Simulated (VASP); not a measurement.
# GaBiSe3 (P-6m2) in VASP: a series of runs

Runs on GaBiSe3. Level: PBE. Tasks: single point, relaxation of cell and atoms.

Everything below comes from runs of VASP 6.6.1. Logs are shortened: lines on timing, memory, paths and dates and some standing lists are left out, and cuts for length are marked.

## Step 1: The cell of the first run

Symmetry: P-6m2, No. 187, hexagonal system. Conventional cell: a = 4.323 Å, b = 4.323 Å, c = 9.439 Å, α = 90.00°, β = 90.00°, γ = 120.00°. Ga (site symmetry -6m2) has 9 Se at 2.50 to 3.24 Å within 3.3 Å. Within 3.5 Å of Bi (site symmetry -6m2) lie 2 Se at 2.65 Å. Within 3.5 Å of Se (site symmetry 3m) lie 1 Bi at 2.65 Å and 3 Ga at 3.24 Å and 3 Se at 3.24 Å. Within 3.3 Å of Se (site symmetry -6m2) lie 3 Ga at 2.50 Å and 6 Se at 3.24 Å.

The cell was generated, and may not be a known phase.

## Step 2: Single point, PBE

INCAR

```
SYSTEM = GaBiSe3
PREC = Accurate
ENCUT = 500
EDIFF = 1E-6
ISMEAR = 0
SIGMA = 0.15
LREAL = .False.
LASPH = .True.
NELM = 120
ALGO = Normal
ISIF = 2
LWAVE = .False.
LCHARG = .False.
GGA = PE
NBANDS = 31
GGA_COMPAT = .False.
```

KPOINTS

```
regular mesh
0
Gamma
  3 3 2
  0 0 0
```

POSCAR

```
GaBiSe3
1.0
    4.3227555689      0.0000000028      0.0000000000
   -2.1613777869      3.7436161356      0.0000000000
    0.0000000000      0.0000000000      9.4393620502
Ga Bi Se
1 1 3
Direct
    0.6666666667      0.3333333333      0.5000000000
    0.3333333333      0.6666666667      0.0000000000
    0.3333333333      0.6666666667      0.2806407874
    0.3333333333      0.6666666667      0.7193592126
    0.0000000000      0.0000000000      0.5000000000
```

Potentials or basis: VASP PAW PBE potentials, release 64 (Ga_d, Bi_d, Se).

Launch:

```
$ cat potpaw_PBE.64/Ga_d/POTCAR potpaw_PBE.64/Bi_d/POTCAR potpaw_PBE.64/Se/POTCAR > POTCAR
$ mpirun -np 1 vasp_std > vasp.out
```

OUTCAR:

```text
SYSTEM = GaBiSe3
   PREC = Accurate
   ENCUT = 500
   EDIFF = 1E-6
   ISMEAR = 0
   LREAL = .False.
   LASPH = .True.
   NELM = 120
   ISIF = 2
   GGA = PE

 ion  position               nearest neighbor table
   1  0.667  0.333  0.500-   5 2.50   5 2.50   5 2.50
   2  0.333  0.667  0.000-   3 2.65   4 2.65
   3  0.333  0.667  0.281-   2 2.65
   4  0.333  0.667  0.719-   2 2.65
   5  0.000  0.000  0.500-   1 2.50   1 2.50   1 2.50

  LATTYP: Found a hexagonal cell.
 ALAT       =     4.3227555689
 C/A-ratio  =     2.1836446451

  Lattice vectors:

 A1 = (   4.3227555689,   0.0000000028,   0.0000000000)
 A2 = (  -2.1613777869,   3.7436161356,   0.0000000000)
 A3 = (   0.0000000000,   0.0000000000,   9.4393620502)

Analysis of symmetry for initial positions (statically):
=====================================================================
 Subroutine PRICEL returns:
 Original cell was already a primitive cell.

 Routine SETGRP: Setting up the symmetry group for a
 hexagonal supercell.

 Subroutine GETGRP returns: Found 12 space group operations
 (whereof 12 operations were pure point group operations)
 out of a pool of 24 trial point group operations.

The static configuration has the point symmetry D_3h.

Analysis of symmetry for dynamics (positions and initial velocities):
=====================================================================
 Subroutine PRICEL returns:
 Original cell was already a primitive cell.

 Routine SETGRP: Setting up the symmetry group for a
 hexagonal supercell.

 Subroutine GETGRP returns: Found 12 space group operations
 (whereof 12 operations were pure point group operations)
 out of a pool of 24 trial point group operations.

The dynamic configuration has the point symmetry D_3h.

 Subroutine INISYM returns: Found 12 space group operations
 (whereof 12 operations are pure point group operations),
 and found     1 'primitive' translations

----------------------------------------------------------------------------------------

                                     Primitive cell

  volume of cell :     152.7547

  direct lattice vectors                    reciprocal lattice vectors
     4.322755569  0.000000003  0.000000000     0.231333922  0.133560702  0.000000000
    -2.161377787  3.743616136  0.000000000    -0.000000000  0.267121404  0.000000000
     0.000000000  0.000000000  9.439362050     0.000000000  0.000000000  0.105939363

  length of vectors
     4.322755569  4.322755569  9.439362050     0.267121404  0.267121404  0.105939363

  position of ions in fractional coordinates (direct lattice)
     0.666666667  0.333333333  0.500000000
     0.333333333  0.666666667  0.000000000
     0.333333333  0.666666667  0.280640787
     0.333333333  0.666666667  0.719359213
     0.000000000  0.000000000  0.500000000

  ion indices of the primitive-cell ions
   primitive index   ion index
                 1           1
                 2           2
                 3           3
                 4           4
                 5           5

----------------------------------------------------------------------------------------

 KPOINTS: regular mesh

Automatic generation of k-mesh.
 Grid dimensions read from file:
 generate k-points for:    3    3    2

 Generating k-lattice:

  Cartesian coordinates                     Fractional coordinates (reciprocal lattice)
     0.077111307  0.044520234  0.000000000     0.333333333  0.000000000  0.000000000
    -0.000000000  0.089040468  0.000000000     0.000000000  0.333333333  0.000000000
     0.000000000  0.000000000  0.052969681     0.000000000  0.000000000  0.500000000

  Length of vectors
     0.089040468  0.089040468  0.052969681

  Shift w.r.t. Gamma in fractional coordinates (k-lattice)
     0.000000000  0.000000000  0.000000000

 Subroutine IBZKPT returns following result:
 ===========================================

 Found      6 irreducible k-points:

 Following reciprocal coordinates:
            Coordinates               Weight
  0.000000  0.000000  0.000000      1.000000
  0.333333  0.000000  0.000000      6.000000
  0.333333  0.333333  0.000000      2.000000
  0.000000  0.000000  0.500000      1.000000
  0.333333  0.000000  0.500000      6.000000
  0.333333  0.333333  0.500000      2.000000
   k-points           NKPTS =      6   k-points in BZ     NKDIM =      6   number of bands    NBANDS=     31
   number of dos      NEDOS =    301   number of ions     NIONS =      5
   total plane-waves  NPLWV =  71680
   dimension x,y,z NGX =    32 NGY =   32 NGZ =   70
   dimension x,y,z NGXF=    64 NGYF=   64 NGZF=  140
   ions per type =               1   1   3
   NGX,Y,Z   is equivalent  to a cutoff of  12.31, 12.31, 12.33 a.u.
   NGXF,Y,Z  is equivalent  to a cutoff of  24.61, 24.61, 24.66 a.u.
 SYSTEM =  GaBiSe3
   PREC   = accura    normal or accurate (medium, high low for compatibility)
   ISTART =      0    job   : 0-new  1-cont  2-samecut
   ICHARG =      2    charge: 1-file 2-atom 10-const
   ISPIN  =      1    spin polarized calculation?
   LNONCOLLINEAR =      F non collinear calculations
   LSORBIT =      F    spin-orbit coupling
   LASPH  =      T    aspherical Exc in radial PAW
   ENCUT  =  500.0 eV  36.75 Ry    6.06 a.u.   7.88  7.88 17.21*2*pi/ulx,y,z
   NELM   =    120;   NELMIN=  2; NELMDL= -5     # of ELM steps
   EDIFF  = 0.1E-05   stopping-criterion for ELM
   LREAL  =      F    real-space projection
   EDIFFG = 0.1E-04   stopping-criterion for IOM
   NSW    =      0    number of steps for IOM
   IBRION =     -1    ionic relax: 0-MD 1-quasi-New 2-CG
   NFREE  =      0    steps in history (QN), initial steepest desc. (CG)
   ISIF   =      2    stress and relaxation
   ISYM   =      2    0-nonsym 1-usesym 2-fastsym
   POTIM  = 0.5000    time-step for ionic-motion
   TEBEG  =    0.0;   TEEND  =   0.0 temperature during run
   PSTRESS=    0.0 pullay stress
   NELECT =      46.0000    total number of electrons
   NUPDOWN=      -1.0000    fix difference up-down
   EMIN   =  10.00;   EMAX   =-10.00  energy-range for DOS
   EFERMI =   0.00;   METHOD = LEGACY
   ISMEAR =     0;   SIGMA  =   0.15  broadening in eV -4-tet -1-fermi 0-gaus
   EFERMI_NEDOS =   21; number of points for ismear=-14 and -15
   IALGO  =     38    algorithm
   IMIX   =      4    mixing-type and parameters
     AMIX     =   0.40;   BMIX     =  1.00
     AMIX_MAG =   1.60;   BMIX_MAG =  1.00
  volume/ion in A,a.u.               =      30.55       206.17
  Fermi-wavevector in a.u.,A,eV,Ry     =   1.097310  2.073615 16.382621  1.204089
  Thomas-Fermi vector in A             =   2.233667
   LORBIT       =      0    0 simple, 1 ext, 2 COOP (PROOUT), +10 PAW based schemes
   GGA     = PE    functional components
   LHFCALC =     F    Hartree Fock is set to
   AEXX    =    0.0000 exact exchange contribution
   IVDW    =     0    specifies the selected vdW correction
   LEPSILON=     F    determine dielectric tensor
   LRPA    =     F    only Hartree local field effects (RPA)
 non-spin polarized calculation
 Gauss-broadening in eV      SIGMA  =   0.15
  energy-cutoff  :      500.00
  volume of cell :      152.75
 maximum number of plane-waves:      3900
 NGX is ok and might be reduce to    32

 number of electron      46.0000015 magnetization

 Free energy of the ion-electron system (eV)
  ---------------------------------------------------
  ext. energy  EPLUGINS =         0.00000000
  ---------------------------------------------------
  free energy    TOTEN  =       -15.95120233 eV

  energy without entropy =      -15.92767707  energy(sigma->0) =      -15.93943970

 E-fermi :   2.8716     XC(G=0):  -8.7560

 val. band max:        2.8550455246   @ k =   0.3333   0.3333   0.0000
 cond. band min:       3.0559442990   @ k =   0.3333   0.0000   0.0000
 fundamental gap:      0.2008987744
 Fermi energy:         2.8716270106

 k-point     1 :       0.0000    0.0000    0.0000
  band No.  band energies     occupation
      1     -20.0019      2.00000
      2     -19.9874      2.00000
      3     -19.9874      2.00000
      4     -19.9203      2.00000
      5     -19.9203      2.00000
      6     -12.6850      2.00000
[... 23 lines left out ...]
     30       6.9477      0.00000
     31       8.0891      0.00000

 k-point     2 :       0.3333    0.0000    0.0000
  band No.  band energies     occupation
      1     -19.9984      2.00000
      2     -19.9860      2.00000
      3     -19.9775      2.00000
      4     -19.9240      2.00000
      5     -19.9213      2.00000
      6     -12.6445      2.00000
[... 23 lines left out ...]
     30       8.4203      0.00000
     31       8.5072      0.00000

 k-point     3 :       0.3333    0.3333    0.0000
  band No.  band energies     occupation
      1     -19.9945      2.00000
      2     -19.9800      2.00000
      3     -19.9800      2.00000
      4     -19.9238      2.00000
      5     -19.9238      2.00000
      6     -12.6309      2.00000
[... 23 lines left out ...]
     30       9.7253      0.00000
     31       9.7454      0.00000

 k-point     4 :       0.0000    0.0000    0.5000
  band No.  band energies     occupation
      1     -20.0019      2.00000
      2     -19.9875      2.00000
      3     -19.9875      2.00000
      4     -19.9204      2.00000
      5     -19.9204      2.00000
      6     -12.6846      2.00000
[... 23 lines left out ...]
     30       6.8110      0.00000
     31       7.6291      0.00000

 k-point     5 :       0.3333    0.0000    0.5000
  band No.  band energies     occupation
      1     -19.9984      2.00000
      2     -19.9860      2.00000
      3     -19.9775      2.00000
      4     -19.9240      2.00000
      5     -19.9213      2.00000
      6     -12.6444      2.00000
[... 23 lines left out ...]
     30       8.3984      0.00000
     31       8.8839      0.00000

 k-point     6 :       0.3333    0.3333    0.5000
  band No.  band energies     occupation
      1     -19.9945      2.00000
      2     -19.9800      2.00000
      3     -19.9800      2.00000
      4     -19.9238      2.00000
      5     -19.9238      2.00000
      6     -12.6309      2.00000
[... 23 lines left out ...]
     30       9.9775      0.00000
     31      10.5646      0.00000

------------------------ aborting loop because EDIFF is reached ----------------------------------------

  FORCE on cell =-STRESS in cart. coord.  units (eV):
  Direction    XX          YY          ZZ          XY          YZ          ZX
  --------------------------------------------------------------------------------------
  -------------------------------------------------------------------------------------
  Total       -0.0761910     -0.0761910      0.3220288      0.0000000      0.0000000      0.0000000
  in kB       -0.7991345     -0.7991345      3.3776192      0.0000000      0.0000000      0.0000000
  external PRESSURE =       0.5931167 kB  Pullay stress =       0.0000000 kB

 VOLUME and BASIS-vectors are now :
 -----------------------------------------------------------------------------
  energy-cutoff  :      500.00
  volume of cell :      152.75
      direct lattice vectors                 reciprocal lattice vectors
     4.322755569  0.000000003  0.000000000     0.231333922  0.133560702  0.000000000
    -2.161377787  3.743616136  0.000000000    -0.000000000  0.267121404  0.000000000
     0.000000000  0.000000000  9.439362050     0.000000000  0.000000000  0.105939363

 POSITION                                       TOTAL-FORCE (eV/Angst)
 -----------------------------------------------------------------------------------
      2.16138      1.24787      4.71968         0.000000     -0.000000      0.000000
     -0.00000      2.49574      0.00000        -0.000000      0.000000      0.000000
     -0.00000      2.49574      2.64907        -0.000000      0.000000     -0.009793
     -0.00000      2.49574      6.79029        -0.000000      0.000000      0.009793
      0.00000      0.00000      4.71968        -0.000000      0.000000      0.000000
 -----------------------------------------------------------------------------------
    total drift:                                0.000003     -0.000002      0.000000

  FREE ENERGIE OF THE ION-ELECTRON SYSTEM (eV)
  ---------------------------------------------------
  free  energy   TOTEN  =       -15.9512023281 eV

  energy  without entropy=      -15.9276770719  energy(sigma->0) =      -15.93943970
```

Wall time 40 s (1 thread of Intel Xeon (Emerald Rapids), shared host); peak memory 0.25 GiB.

What came out:

```
Free energy            : -15.9512 eV
Pressure               : 0.1 GPa
Largest force          : 0.010 eV/Å
Band gap on the k mesh : zero (bands 23 and 24 overlap by 0.60 eV)
```

Forces in eV/Å, atoms in the order of the input:
```
Ga   0.000  0.000  0.000
Bi   0.000  0.000  0.000
Se   0.000  0.000 -0.010
Se   0.000  0.000  0.010
Se   0.000  0.000  0.000
```

Stress tensor (GPa, compression positive):
```
-0.08  0.00  0.00
 0.00 -0.08  0.00
 0.00  0.00  0.34
```

Levels at points of the mesh, in eV from the Fermi level:
| k point | band 21 | band 22 | band 23 | band 24 | band 25 | band 26 |
| --- | --- | --- | --- | --- | --- | --- |
| (0.00, 0.00, 0.00) | -1.26 | -0.65 | -0.65 | -0.03 | 1.68 | 1.68 |
| (0.00, 0.00, 0.50) | -1.03 | -1.00 | -1.00 | 0.50 | 2.08 | 2.08 |

Caveat: the k points lie up to 0.56 Å⁻¹ apart, too coarse for converged energies and pressures of a metal; spin-orbit coupling is left out, which moves the levels of the heavy elements.

## Step 3: Single point, PBE

This run uses another cell than the first one, of 24.56 Å³/atom.

INCAR

```
ALGO     = Normal         # electronic algorithm
EDIFF    = 1E-6           # SCF threshold, eV
ENCUT    = 500            # plane-wave cutoff, eV
GGA      = PE             # functional
GGA_COMPAT= False        
ISIF     = 2              # what is computed and relaxed
ISMEAR   = 0              # smearing method
LASPH    = True           # aspherical terms in the spheres
LCHARG   = False          # write CHGCAR
LREAL    = False          # projectors in reciprocal space
LWAVE    = False          # write WAVECAR
NBANDS   = 31             # bands
NELM     = 120            # most SCF steps
PREC     = Accurate       # precision mode
SIGMA    = 0.15           # smearing width, eV
```

KPOINTS

```
k-points
0
Gamma
  2 2 3
```

POSCAR

```
GaBiSe3
1.0
    5.6720519779     -0.0000000026      0.0000000000
   -2.8360259867      4.9121411058      0.0000000000
    0.0000000000      0.0000000000      4.4074727746
Ga Bi Se
1 1 3
Direct
    0.3333333333      0.6666666667      0.0000000000
    0.0000000000      0.0000000000      0.0000000000
    0.5076950788      0.4923049212      0.5000000000
    0.5076950788      0.0153901577      0.5000000000
    0.9846098423      0.4923049212      0.5000000000
```

Potentials or basis: VASP PAW PBE potentials, release 64 (Ga_d, Bi_d, Se).

Launch:

```
$ cat potpaw_PBE.64/Ga_d/POTCAR potpaw_PBE.64/Bi_d/POTCAR potpaw_PBE.64/Se/POTCAR > POTCAR
$ mpirun -np 1 vasp_std > vasp.out
```

It took 20 s on 1 thread of Intel Xeon (Emerald Rapids), shared host; peak memory 0.23 GiB.

Results (log left out):

| Property | Result |
| --- | --- |
| Free energy | -16.7842 eV |
| Pressure | 0.0 GPa |
| Largest force | 0.021 eV/Å |
| Band gap on the k mesh | zero (bands 23 and 24 overlap by 1.20 eV) |

Forces in eV/Å, atoms in the order of the input:
```
Ga   0.000  0.000  0.000
Bi   0.000  0.000  0.000
Se  -0.018  0.010  0.000
Se   0.000 -0.021  0.000
Se   0.018  0.010  0.000
```

Levels at points of the mesh, in eV from the Fermi level:
```csv
k point,band 20,band 21,band 22,band 23,band 24,band 25,band 26,band 27
"(0.00, 0.00, 0.00)",-1.70,-1.70,0.00,0.00,0.78,1.18,1.69,1.69
"(0.50, 0.00, 0.00)",-3.16,-2.70,-2.12,-1.78,-0.04,-0.03,0.10,2.02
```

Caveat: the k points lie up to 0.64 Å⁻¹ apart, too coarse for converged energies and pressures of a metal; spin-orbit coupling is left out, which moves the levels of the heavy elements.

[end of part 1 of 2]

The gap in the log of VASP goes by the Fermi energy; the results here count the filled bands.